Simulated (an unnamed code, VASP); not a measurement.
**Tl2I5 in VASP and in the unnamed code**

File INCAR:

```
PREC     = Accurate       # precision mode
ENCUT    = 600            # plane-wave cutoff, eV
EDIFF    = 1E-6           # SCF threshold, eV
ISMEAR   = 0              # smearing method
SIGMA    = 0.1            # smearing width, eV
LREAL    = False          # projectors in reciprocal space
LASPH    = True           # aspherical terms in the spheres
NELM     = 60             # most SCF steps
ALGO     = Normal         # electronic algorithm
ISIF     = 3              # what is computed and relaxed
LWAVE    = False          # write WAVECAR
LCHARG   = False          # write CHGCAR
GGA      = PE             # functional
IBRION   = 2              # ionic algorithm
NSW      = 90             # ionic steps
EDIFFG   = -0.04          # ionic threshold
```

The input KPOINTS:

```
Automatic mesh
0
Gamma
  4 4 4
```

POSCAR

```
Tl2I5
1.0
    0.0000000000      5.2135619500      5.2135619500
    5.2135619500      0.0000000000      5.2135619500
    5.2135619500      5.2135619500      0.0000000000
Tl I
2 5
Direct
    0.0000000000      0.0000000000      0.0000000000
    0.2500000000      0.2500000000      0.2500000000
    0.5928130900      0.5928130900      0.5928130900
    0.5928130900      0.5928130900      0.2215607400
    0.5928130900      0.2215607400      0.5928130900
    0.2215607400      0.5928130900      0.5928130900
    0.7500000000      0.7500000000      0.7500000000
```

Input for the unnamed code:

```yaml
crystal:
  lattice:
    - [0.0, 5.21356195, 5.21356195]
    - [5.21356195, 0.0, 5.21356195]
    - [5.21356195, 5.21356195, 0.0]
  atoms:
    - { symbol: Tl, position: [0.0, 0.0, 0.0] }
    - { symbol: Tl, position: [0.25, 0.25, 0.25] }
    - { symbol: I, position: [0.59281309, 0.59281309, 0.59281309] }
    - { symbol: I, position: [0.59281309, 0.59281309, 0.22156074] }
    - { symbol: I, position: [0.59281309, 0.22156074, 0.59281309] }
    - { symbol: I, position: [0.22156074, 0.59281309, 0.59281309] }
    - { symbol: I, position: [0.75, 0.75, 0.75] }
basis:
  ecutwfc: 420
kpoints:
  mp_grid: { grid: [4, 4, 4] }
hamiltonian:
  xc: pbe
scf:
  occupations: { method: gaussian, width: 0.1 }
  lower_state_search: "off"
output:
  forces: true
  stress: true
  eigenvalues: true
relax:
  adjacent_minimum: "off"
  f_tol: 0.04
  max_steps: 70
  cell: { stress_tol: 0.4 }
```

Alike in both runs: task relaxation of cell and atoms; functional PBE; k mesh 4 × 4 × 4; occupations gaussian, width 0.1 eV; no spin polarisation.

|  | VASP | unnamed code |
| --- | --- | --- |
| version | VASP 6.6.1 | unnamed code |
| potentials or method | VASP PAW PBE potentials, release 64 (Tl_d, I), cutoff 600 eV | scalar-relativistic, plane waves, PAW |
| valence electrons in the cell | 61 | 111 |

```tsv
	VASP	unnamed code	unnamed code less VASP
gap on the k mesh at the Fermi level, each at its own relaxed structure (eV)	none	none	-
relaxed volume (Å³/atom)	67.61	67.96	+0.350
relaxed cell length with the largest relative difference (Å)	8.747	8.763	+0.0151
```

A gap of «none» marks a metal or a gap that the smearing closes. VASP's potentials hold 61 valence electrons a cell and the unnamed code's 111, so a difference there can come from the potentials and not from the codes.

Spin-orbit coupling is off throughout. Noted on VASP's run: the volume moved by over 15 %.

Run times:

|  | VASP | unnamed code |
| --- | --- | --- |
| wall time | not given | 88 s |
| run on | 1 core | 1 thread |
| processor | Intel Xeon 6975P-C (Granite Rapids) | AMD EPYC 9R14 (Zen 4) |
| launch command | `mpirun -np 1 vasp_std > vasp.out` | `dft run input.yaml --threads 1 --pin off --max-ram 2560MiB --backend cpu --events-out ev --progress --plain --runs-dir out` |

Each run was timed once on a host shared with other jobs, which can slow it. The unnamed code's time covers its whole relaxation, of 9 steps. The unnamed code was a development build. These times show the scale of the cost.
